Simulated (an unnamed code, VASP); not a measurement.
## One calculation of Ge7Cl, two programs

```
CELL_PARAMETERS angstrom
6.14757 0.00000 0.00000
-3.07379 5.32395 0.00000
0.00000 0.00000 5.71250
ATOMIC_POSITIONS crystal
Ge 0.35045 0.00000 0.50000
Ge 0.00000 0.35045 0.50000
Ge 0.64955 0.64955 0.50000
Ge 0.64955 0.00000 0.50000
Ge 0.00000 0.64955 0.50000
Ge 0.35045 0.35045 0.50000
Ge 0.00000 0.00000 0.50000
Cl 0.00000 0.00000 0.00000
```

Alike in both runs: task relaxation of cell and atoms; functional PBE; k mesh 3 × 3 × 4; occupations gaussian, width 0.1 eV; no spin polarisation.

```csv
,VASP,unnamed code
version,VASP 6.6.1,unnamed code
potentials or method,"VASP PAW PBE potentials, release 64 (Ge_d, Cl), cutoff 600 eV","scalar-relativistic, plane waves, PAW"
valence electrons in the cell,105,105
```

VASP gave:

* gap on the k mesh at the Fermi level, each at its own relaxed structure (eV): none
* relaxed volume (Å³/atom): 36.13
* relaxed cell length with the largest relative difference (Å): 5.359

Which values does the unnamed code return?

gap on the k mesh at the Fermi level, each at its own relaxed structure (eV): none; relaxed volume (Å³/atom): 36.36; relaxed cell length with the largest relative difference (Å): 5.400.

A gap of «none» marks a metal or a gap that the smearing closes.

The k mesh is coarse, so the values compare programs but aren't converged. Noted on VASP's run: the volume moved by over 15 %.

Run times:

- unnamed code: 102 s of wall time on 1 thread of an Arm Neoverse V2, started by `dft run input.yaml --threads 1 --pin off --max-ram 2048MiB --backend cpu --events-out ev --progress --plain --runs-dir out`.

Each run was timed once on a shared host, so it is rough. The unnamed code's time covers its whole relaxation, of 14 steps. The unnamed code was a development build.
